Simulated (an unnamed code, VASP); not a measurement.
**Two plane-wave programs on InGa26P27**

```
In Ga P
1.0
     0.00000    8.17575    8.17575
     8.17575    0.00000    8.17575
     8.17575    8.17575    0.00000
In Ga P
1 26 27
Direct
  0.00026 0.99997 0.99976
  0.00013 0.00008 0.33531
  0.00012 0.00004 0.66452
  0.00012 0.33525 0.00013
  0.99972 0.33343 0.33339
  0.00020 0.33531 0.66437
  0.00022 0.66447 0.99998
  0.00032 0.66452 0.33516
  0.00034 0.66648 0.66656
  0.33533 0.99994 0.00012
  0.33356 0.99963 0.33336
  0.33552 0.99991 0.66439
  0.33352 0.33334 0.99967
  0.33357 0.33336 0.33336
  0.33335 0.33317 0.66673
  0.33540 0.66440 0.99999
  0.33337 0.66676 0.33311
  0.33339 0.66677 0.66669
  0.66452 0.00006 0.00002
  0.66468 0.00009 0.33516
  0.66657 0.00022 0.66657
  0.66466 0.33510 0.00004
  0.66682 0.33319 0.33319
  0.66686 0.33317 0.66669
  0.66667 0.66649 0.00022
  0.66687 0.66674 0.33309
  0.66681 0.66649 0.66640
  0.08810 0.08802 0.08805
  0.08349 0.08339 0.41658
  0.08826 0.08807 0.73559
  0.08347 0.41658 0.08335
  0.08350 0.41662 0.41649
  0.08335 0.41644 0.75010
  0.08822 0.73576 0.08794
  0.08337 0.75008 0.41653
  0.08337 0.75005 0.75000
  0.41663 0.08332 0.08334
  0.41677 0.08333 0.41649
  0.41655 0.08318 0.75011
  0.41674 0.41647 0.08335
  0.41677 0.41669 0.41668
  0.41679 0.41669 0.74982
  0.41666 0.74998 0.08317
  0.41684 0.74981 0.41664
  0.41680 0.74997 0.74999
  0.73607 0.08789 0.08791
  0.75014 0.08321 0.41654
  0.75015 0.08320 0.75003
  0.75015 0.41646 0.08320
  0.74991 0.41669 0.41665
  0.75023 0.41646 0.75001
  0.75022 0.75005 0.08313
  0.75031 0.75007 0.41636
  0.75009 0.74993 0.74994
```

Alike in both runs: task single point; functional PBE; k mesh 1 × 1 × 1; occupations gaussian, width 0.05 eV; collinear spin.

|  | VASP | unnamed code |
| --- | --- | --- |
| version | VASP 6.6.1 | unnamed code |
| potentials or method | VASP PAW PBE potentials, release 64 (In_d, Ga_d, P) | scalar-relativistic, plane waves, PAW |
| plane-wave cutoff (eV) | 400 | 420 |
| valence electrons in the cell | 486 | 486 |

The unnamed code gave:

```
gap on the k mesh at the Fermi level (eV) : 1.67
rms of the force components (eV/Å)        : 0.010
net moment per atom (μB)                  : 0.00
```

Task: Estimate VASP's values.

Result: gap on the k mesh at the Fermi level (eV): 1.67; rms of the force components (eV/Å): 0.009; net moment per atom (μB): 0.00.

Atom by atom the forces differ by 0.001 eV/Å (rms over components). The unnamed code's warnings: seeded moment not kept.

Run times:

|  | VASP | unnamed code |
| --- | --- | --- |
| wall time | not given | 159 s |
| run on | 1 core | 8 threads |
| processor | Intel Xeon 6975P-C (Granite Rapids) | Intel Xeon Platinum 8259CL (Skylake/Cascade Lake) |
| launch command | `mpirun -np 1 vasp_gam > vasp.out` | `dft run input.yaml --threads 8 --pin off --max-ram 16384MiB --backend cpu --events-out ev --progress --plain --runs-dir out` |

Each time is that of a single run on a shared host, so it is rough. A time includes anything else that the run computed. The unnamed code was a development build.
